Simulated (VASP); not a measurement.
# P in VASP: further runs

P is run at these levels: PBEsol; tasks: single point.

Everything below comes from runs of VASP 6.6.1. Logs are shortened: lines on timing, memory, paths and dates and some standing lists are left out, and cuts for length are marked.

### Step 1. The cell of the first run

The cell holds a slab with vacuum, 4 atoms: a = 3.284 Å, b = 34.875 Å, c = 4.437 Å, α = 90.00°, β = 90.00°, γ = 90.00°.

### Step 2. Single point, PBEsol (atom 1 (P) moved +0.360 Å along Cartesian [1 1 0])

Input file INCAR:

```
SYSTEM = P
  PREC = Accurate
  ENCUT = 520
  EDIFF = 1E-6
  ISMEAR = 0
  SIGMA = 0.05
  LREAL = .False.
  LASPH = .True.
  NELM = 100
  ALGO = Normal
  ISIF = 2
  LWAVE = .False.
  LCHARG = .False.
  GGA = PS
  NBANDS = 18
```

Input file KPOINTS:

```
regular mesh
0
Gamma
  8 1 6
  0 0 0
```

Input file POSCAR:

```
P
1.0
    3.2843671017      0.0000000000      0.0000000000
    0.0000000000     34.8747470704      0.0000000000
    0.0000000000      0.0000000000      4.4369100789
P
4
Direct
    0.0775060867      0.9769868433      0.5826201292
    0.0000000000      0.0303123764      0.4173798708
    0.5000000000      0.0303123764      0.0826201292
    0.5000000000      0.9696876236      0.9173798708
```

Potentials or basis: VASP PAW PBE potentials, release 64 (P).

Command:

```sh
$ cat potpaw_PBE.64/P/POTCAR > POTCAR
$ mpirun -np 1 vasp_std > vasp.out
```

OUTCAR:

```text
SYSTEM = P
   PREC = Accurate
   ENCUT = 520
   EDIFF = 1E-6
   ISMEAR = 0
   LREAL = .False.
   LASPH = .True.
   NELM = 100
   ISIF = 2
   GGA = PS

 ion  position               nearest neighbor table
   1  0.078  0.977  0.583-   2 2.02   4 2.05   4 2.42
   2  0.000  0.030  0.417-   1 2.02   3 2.21   3 2.21
   3  0.500  0.030  0.083-   2 2.21   2 2.21   4 2.24
   4  0.500  0.970  0.917-   1 2.05   3 2.24   1 2.42

  LATTYP: Found a simple orthorhombic cell.
 ALAT       =     3.2843671017
 B/A-ratio  =     1.3509178303
 C/A-ratio  =    10.6184071361

  Lattice vectors:

 A1 = (  -3.2843671017,   0.0000000000,   0.0000000000)
 A2 = (   0.0000000000,   0.0000000000,   4.4369100789)
 A3 = (   0.0000000000,  34.8747470704,   0.0000000000)

Analysis of symmetry for initial positions (statically):
=====================================================================
 Subroutine PRICEL returns:
 Original cell was already a primitive cell.

 Routine SETGRP: Setting up the symmetry group for a
 simple orthorhombic supercell.

 Subroutine GETGRP returns: Found  1 space group operations
 (whereof  1 operations were pure point group operations)
 out of a pool of  8 trial point group operations.

The static configuration has the point symmetry C_1 .

Analysis of symmetry for dynamics (positions and initial velocities):
=====================================================================
 Subroutine PRICEL returns:
 Original cell was already a primitive cell.

 Routine SETGRP: Setting up the symmetry group for a
 simple orthorhombic supercell.

 Subroutine GETGRP returns: Found  1 space group operations
 (whereof  1 operations were pure point group operations)
 out of a pool of  8 trial point group operations.

The dynamic configuration has the point symmetry C_1 .

 Subroutine INISYM returns: Found  1 space group operations
 (whereof  1 operations are pure point group operations),
 and found     1 'primitive' translations

----------------------------------------------------------------------------------------

                                     Primitive cell

  volume of cell :     508.2102

  direct lattice vectors                    reciprocal lattice vectors
     3.284367102  0.000000000  0.000000000     0.304472664  0.000000000  0.000000000
     0.000000000 34.874747070  0.000000000     0.000000000  0.028674043  0.000000000
     0.000000000  0.000000000  4.436910079     0.000000000  0.000000000  0.225382075

  length of vectors
     3.284367102 34.874747070  4.436910079     0.304472664  0.028674043  0.225382075

  position of ions in fractional coordinates (direct lattice)
     0.077506087  0.976986843  0.582620129
     0.000000000  0.030312376  0.417379871
     0.500000000  0.030312376  0.082620129
     0.500000000  0.969687624  0.917379871

  ion indices of the primitive-cell ions
   primitive index   ion index
                 1           1
                 2           2
                 3           3
                 4           4

----------------------------------------------------------------------------------------

 KPOINTS: regular mesh

Automatic generation of k-mesh.
 Grid dimensions read from file:
 generate k-points for:    8    1    6

 Generating k-lattice:

  Cartesian coordinates                     Fractional coordinates (reciprocal lattice)
     0.038059083  0.000000000  0.000000000     0.125000000  0.000000000  0.000000000
     0.000000000  0.028674043  0.000000000     0.000000000  1.000000000  0.000000000
     0.000000000  0.000000000  0.037563679     0.000000000  0.000000000  0.166666667

  Length of vectors
     0.038059083  0.028674043  0.037563679

  Shift w.r.t. Gamma in fractional coordinates (k-lattice)
     0.000000000  0.000000000  0.000000000

 Subroutine IBZKPT returns following result:
 ===========================================

 Found     26 irreducible k-points:

 Following reciprocal coordinates:
            Coordinates               Weight
  0.000000  0.000000  0.000000      1.000000
  0.125000  0.000000  0.000000      2.000000
  0.250000  0.000000  0.000000      2.000000
  0.375000  0.000000  0.000000      2.000000
  0.500000  0.000000  0.000000      1.000000
  0.000000  0.000000  0.166667      2.000000
[... 16 lines left out ...]
  0.125000  0.000000  0.500000      2.000000
  0.250000  0.000000  0.500000      2.000000
 [... further k-points ...]
   k-points           NKPTS =     26   k-points in BZ     NKDIM =     26   number of bands    NBANDS=     18
   number of dos      NEDOS =    301   number of ions     NIONS =      4
   total plane-waves  NPLWV = 233280
   dimension x,y,z NGX =    24 NGY =  270 NGZ =   36
   dimension x,y,z NGXF=    48 NGYF=  540 NGZF=   72
   ions per type =               4
   NGX,Y,Z   is equivalent  to a cutoff of  12.15, 12.87, 13.49 a.u.
   NGXF,Y,Z  is equivalent  to a cutoff of  24.30, 25.74, 26.98 a.u.
 SYSTEM =  P
   PREC   = accura    normal or accurate (medium, high low for compatibility)
   ISTART =      0    job   : 0-new  1-cont  2-samecut
   ICHARG =      2    charge: 1-file 2-atom 10-const
   ISPIN  =      1    spin polarized calculation?
   LNONCOLLINEAR =      F non collinear calculations
   LSORBIT =      F    spin-orbit coupling
   LASPH  =      T    aspherical Exc in radial PAW
   ENCUT  =  520.0 eV  38.22 Ry    6.18 a.u.   6.11 64.84  8.25*2*pi/ulx,y,z
   NELM   =    100;   NELMIN=  2; NELMDL= -5     # of ELM steps
   EDIFF  = 0.1E-05   stopping-criterion for ELM
   LREAL  =      F    real-space projection
   EDIFFG = 0.1E-04   stopping-criterion for IOM
   NSW    =      0    number of steps for IOM
   IBRION =     -1    ionic relax: 0-MD 1-quasi-New 2-CG
   NFREE  =      0    steps in history (QN), initial steepest desc. (CG)
   ISIF   =      2    stress and relaxation
   ISYM   =      2    0-nonsym 1-usesym 2-fastsym
   POTIM  = 0.5000    time-step for ionic-motion
   TEBEG  =    0.0;   TEEND  =   0.0 temperature during run
   PSTRESS=    0.0 pullay stress
   NELECT =      20.0000    total number of electrons
   NUPDOWN=      -1.0000    fix difference up-down
   EMIN   =  10.00;   EMAX   =-10.00  energy-range for DOS
   EFERMI =   0.00;   METHOD = LEGACY
   ISMEAR =     0;   SIGMA  =   0.05  broadening in eV -4-tet -1-fermi 0-gaus
   EFERMI_NEDOS =   21; number of points for ismear=-14 and -15
   IALGO  =     38    algorithm
   IMIX   =      4    mixing-type and parameters
     AMIX     =   0.40;   BMIX     =  1.00
     AMIX_MAG =   1.60;   BMIX_MAG =  1.00
  volume/ion in A,a.u.               =     127.05       857.39
  Fermi-wavevector in a.u.,A,eV,Ry     =   0.556848  1.052291  4.218898  0.310080
  Thomas-Fermi vector in A             =   1.591191
   LORBIT       =      0    0 simple, 1 ext, 2 COOP (PROOUT), +10 PAW based schemes
   GGA     = PS    functional components
   LHFCALC =     F    Hartree Fock is set to
   AEXX    =    0.0000 exact exchange contribution
   IVDW    =     0    specifies the selected vdW correction
   LEPSILON=     F    determine dielectric tensor
   LRPA    =     F    only Hartree local field effects (RPA)
 non-spin polarized calculation
 Gauss-broadening in eV      SIGMA  =   0.05
  energy-cutoff  :      520.00
  volume of cell :      508.21
 maximum number of plane-waves:     13734
   NGX = 13   NGY =129   NGZ = 17

 number of electron      19.9999999 magnetization

 Free energy of the ion-electron system (eV)
  ---------------------------------------------------
  ext. energy  EPLUGINS =         0.00000000
  ---------------------------------------------------
  free energy    TOTEN  =       -22.08626624 eV

  energy without entropy =      -22.08626624  energy(sigma->0) =      -22.08626624

 E-fermi :  -3.1796     XC(G=0):  -1.7890

 val. band max:       -3.4099749447   @ k =   0.1250   0.0000   0.0000
 cond. band min:      -2.5248412126   @ k =   0.2500   0.0000   0.0000
 fundamental gap:      0.8851337321
 Fermi energy:        -3.1796106144

 k-point     1 :       0.0000    0.0000    0.0000
  band No.  band energies     occupation
      1     -19.0473      2.00000
      2     -15.8592      2.00000
      3     -13.1296      2.00000
      4      -9.2928      2.00000
      5      -8.6214      2.00000
      6      -7.6729      2.00000
[... 10 lines left out ...]
     17       1.6628      0.00000
     18       1.8029      0.00000

 k-point     2 :       0.1250    0.0000    0.0000
  band No.  band energies     occupation
      1     -18.8658      2.00000
      2     -15.6750      2.00000
      3     -13.2124      2.00000
      4      -9.1858      2.00000
      5      -8.5085      2.00000
      6      -7.9977      2.00000
[... 10 lines left out ...]
     17       1.8800      0.00000
     18       1.9715      0.00000

 k-point     3 :       0.2500    0.0000    0.0000
  band No.  band energies     occupation
      1     -18.3317      2.00000
      2     -15.1515      2.00000
      3     -13.6443      2.00000
      4      -9.3709      2.00000
      5      -9.0947      2.00000
      6      -8.4708      2.00000
[... 10 lines left out ...]
     17       2.0868      0.00000
     18       2.5316      0.00000

 k-point     4 :       0.3750    0.0000    0.0000
  band No.  band energies     occupation
      1     -17.4939      2.00000
      2     -14.9432      2.00000
      3     -13.9812      2.00000
      4     -10.9434      2.00000
      5      -9.1919      2.00000
      6      -8.2780      2.00000
[... 375 lines left out ...]
      4     -11.7093      2.00000
      5      -6.7567      2.00000
      6      -6.4439      2.00000
[... 10 lines left out ...]
     17       2.7506      0.00000
     18       2.8777      0.00000

 k-point    23 :       0.1250    0.0000    0.5000
  band No.  band energies     occupation
      1     -17.7688      2.00000
      2     -17.2928      2.00000
      3     -12.4266      2.00000
      4     -11.6052      2.00000
      5      -7.6016      2.00000
      6      -7.3420      2.00000
[... 10 lines left out ...]
     17       2.9879      0.00000
     18       3.1235      0.00000

 k-point    24 :       0.2500    0.0000    0.5000
  band No.  band energies     occupation
      1     -17.2980      2.00000
      2     -16.7788      2.00000
      3     -12.4235      2.00000
      4     -11.4692      2.00000
      5      -9.2096      2.00000
      6      -8.8625      2.00000
[... 10 lines left out ...]
     17       3.0329      0.00000
     18       3.3669      0.00000

 [... further k-points ...]
[... 5 lines left out ...]
  --------------------------------------------------------------------------------------
  -------------------------------------------------------------------------------------
  Total        0.9814158      6.0601981      1.9290995     -0.0030627     -0.9274188      3.4714804
  in kB        3.0939996     19.1053067      6.0816555     -0.0096555     -2.9237694     10.9441468
  external PRESSURE =       9.4269872 kB  Pullay stress =       0.0000000 kB

 VOLUME and BASIS-vectors are now :
 -----------------------------------------------------------------------------
  energy-cutoff  :      520.00
  volume of cell :      508.21
      direct lattice vectors                 reciprocal lattice vectors
     3.284367102  0.000000000  0.000000000     0.304472664  0.000000000  0.000000000
     0.000000000 34.874747070  0.000000000     0.000000000  0.028674043  0.000000000
     0.000000000  0.000000000  4.436910079     0.000000000  0.000000000  0.225382075

 POSITION                                       TOTAL-FORCE (eV/Angst)
 -----------------------------------------------------------------------------------
      0.25456     34.07217      2.58503        -2.517851     -3.575476     -0.152270
      0.00000      1.05714      1.85188         0.030959      3.440044     -0.722013
      1.64218      1.05714      0.36658         0.270713     -0.135311      0.301428
      1.64218     33.81761      4.07033         2.216179      0.270744      0.572855
 -----------------------------------------------------------------------------------
    total drift:                                0.000017     -0.000025     -0.000017

  FREE ENERGIE OF THE ION-ELECTRON SYSTEM (eV)
  ---------------------------------------------------
  free  energy   TOTEN  =       -22.0862662420 eV

  energy  without entropy=      -22.0862662420  energy(sigma->0) =      -22.08626624
```

Run time: 4.2 min. Hardware: 1 thread of AMD EPYC 9R45 (Zen 5), shared host; peak memory 0.55 GiB.

Results:

```yaml
Free_energy: -22.0863 eV
Largest_force: 4.376 eV/Å
Band_gap_on_the_k_mesh: 0.89 eV (least direct gap 0.93 eV)
```

Forces on the atoms (eV/Å):
```
P   -2.518 -3.575 -0.152
P    0.031  3.440 -0.722
P    0.271 -0.135  0.301
P    2.216  0.271  0.573
```

Caveat: the cell differs from its parent crystal (atom 1 (P) moved +0.360 Å along Cartesian [1 1 0]); there is no dipole correction, which matters where the two faces differ; the PAW data sets were made with another functional, which shifts forces and pressure a little.

[end of part 1 of 2]
